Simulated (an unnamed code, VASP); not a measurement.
## GaN in VASP and in the unnamed code

```
Ga N
1.0
     4.59288    0.04966    0.10761
    -0.04966   -4.39192    0.01179
    -0.10761    0.01179   -4.31910
Ga N
4 4
Direct
  0.01339 0.48169 0.49932
  0.50036 0.97591 0.50563
  0.48413 0.49325 0.01039
  0.99182 0.01394 0.99899
  0.72682 0.76572 0.72295
  0.25404 0.26649 0.74849
  0.27739 0.75637 0.25033
  0.75204 0.24662 0.26389
```

Change from the starting cell: all atoms moved at random (sigma 0.06 Å a component), cell strained at random (sigma 0.05).

Alike in both runs: task single point; functional LDA; k mesh 6 × 6 × 6; occupations gaussian, width 0.05 eV; no spin polarisation.

|  | VASP | unnamed code |
| --- | --- | --- |
| version | VASP 6.6.1 | unnamed code |
| potentials or method | VASP PAW LDA potentials, release 64 (Ga_d, N), cutoff 520 eV | scalar-relativistic, plane waves, PAW |
| valence electrons in the cell | 72 | 72 |

The unnamed code gave:

* gap on the k mesh at the Fermi level (eV): 1.79
* least direct gap on the mesh (eV): 1.79
* pressure (GPa): 11.5
* traceless stress, the component that is largest in VASP (GPa): -20.01
* rms of the force components (eV/Å): 2.410

Q: What did VASP give for the same quantities?

A: gap on the k mesh at the Fermi level (eV): 1.80; least direct gap on the mesh (eV): 1.80; pressure (GPa): 12.7; traceless stress, the component that is largest in VASP (GPa): -20.41; rms of the force components (eV/Å): 2.444.

LDA's correlation is that of Perdew and Zunger in VASP and of Perdew and Wang (1992) in the unnamed code. Atom by atom the forces differ by 0.037 eV/Å (rms over components).

Cost of the runs:

|  | VASP | unnamed code |
| --- | --- | --- |
| wall time | not given | 8.3 s |
| run on | 1 core | 2 threads |
| processor | Intel Xeon Platinum 8259CL (Skylake/Cascade Lake) | AMD EPYC 9R45 (Zen 5) |
| launch command | `mpirun -np 1 vasp_std > vasp.out` | `dft run input.yaml --threads 2 --pin off --max-ram 5120MiB --backend cpu --events-out ev --progress --plain --runs-dir out` |

Each time is that of a single run on a host shared with other jobs, which can slow it. A run may also have computed things that aren't shown. The unnamed code was a development build. These times show the scale of the cost.
